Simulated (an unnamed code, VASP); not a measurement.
## One calculation of GaF, two programs

```
Ga F
1.0
     0.00000    2.84624    2.84624
     2.84624    0.00000    2.84624
     2.84624    2.84624    0.00000
Ga F
1 1
Direct
  0.25000 0.25000 0.25000
  0.00000 0.00000 0.00000
```

Alike in both runs: functional PBE-based screened hybrid with 25 % exact exchange with a share of 0.25 of exact exchange and HFSCREEN = 0.3; k mesh 4 × 4 × 4; occupations fermi-dirac, width 0.05 eV; no spin polarisation.

|  | VASP | unnamed code |
| --- | --- | --- |
| version | VASP 6.6.1 | unnamed code |
| potentials or method | VASP PAW PBE potentials, release 64 (Ga_d, F) | unnamed-code PAW |
| plane-wave cutoff (eV) | 520 | 420 |
| valence electrons in the cell | 20 | 20 |
| task | single point | band structure |

```tsv
	VASP	unnamed code	unnamed code less VASP
gap on the k mesh at the Fermi level (eV)	2.88	2.89	+0.003
least direct gap on the mesh (eV)	2.89	2.89	+0.003
pressure (GPa)	-0.2	-0.2	+0.02
```

VASP's potentials were made for PBE, not for PBE-based screened hybrid with 25 % exact exchange.

The k mesh is coarse, so the values compare programs but aren't converged.

Cost of the runs:

|  | VASP | unnamed code |
| --- | --- | --- |
| wall time | not given | 18 s |
| run on | 1 core | 2 threads |
| processor | Intel Xeon 8481C | AMD EPYC 7R13 (Zen 3) |
| GPUs | none | 1 NVIDIA H100 GPU |
| launch command | `mpirun -np 1 vasp_std > vasp.out` | not recorded |

Each run was timed once on a shared host, so it is rough. A time includes anything else that the run computed. The unnamed code was a development build. These times show the scale of the cost.
